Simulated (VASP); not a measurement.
Here is a VASP 6.6.1 calculation.

File INCAR:

```
SYSTEM = BP
PREC = Accurate ; ENCUT = 500
EDIFF = 1E-8 ; ISMEAR = 0
SIGMA = 0.01 ; LREAL = .False.
LASPH = .True. ; NELM = 120
ALGO = Normal ; ISIF = 2
LWAVE = .False. ; LCHARG = .False.
GGA = PE ; IBRION = 8
NSW = 1 ; LEPSILON = .True.
GGA_COMPAT = .False.
```

File KPOINTS:

```
Automatic mesh
0
Gamma
  10 10 10
  0 0 0
```

File POSCAR:

```
BP
1.0
    0.0000000000      2.2675000000      2.2675000000
    2.2675000000      0.0000000000      2.2675000000
    2.2675000000      2.2675000000      0.0000000000
B P
1 1
Direct
    0.0000000000      0.0000000000      0.0000000000
    0.2500000000      0.2500000000      0.2500000000
```

Potentials or basis: VASP PAW PBE potentials, release 64 (B, P).

Run with:

```console
$ cat potpaw_PBE.64/B/POTCAR potpaw_PBE.64/P/POTCAR > POTCAR
$ mpirun -np 1 vasp_std > vasp.out
```

Question: What does it give for the electronic dielectric tensor (diagonal)?

Answer: 9.27.

Question: Predict the Born charges (mean of the diagonal).

Answer: B -0.50; P +0.50 e.

Question: Estimate the highest phonon frequency at Γ, LO-TO splitting left out.

Answer: 806 cm⁻¹.

Electronic dielectric tensor:
```
9.27 0.00 0.00
0.00 9.27 0.00
0.00 0.00 9.27
```

Caveat: the cell stands under pressure or tension, which shifts response properties.

The PBE phonon run behind this took 2.4 min of wall time on one MPI rank of Intel Xeon 8481C. The host was shared with other jobs.
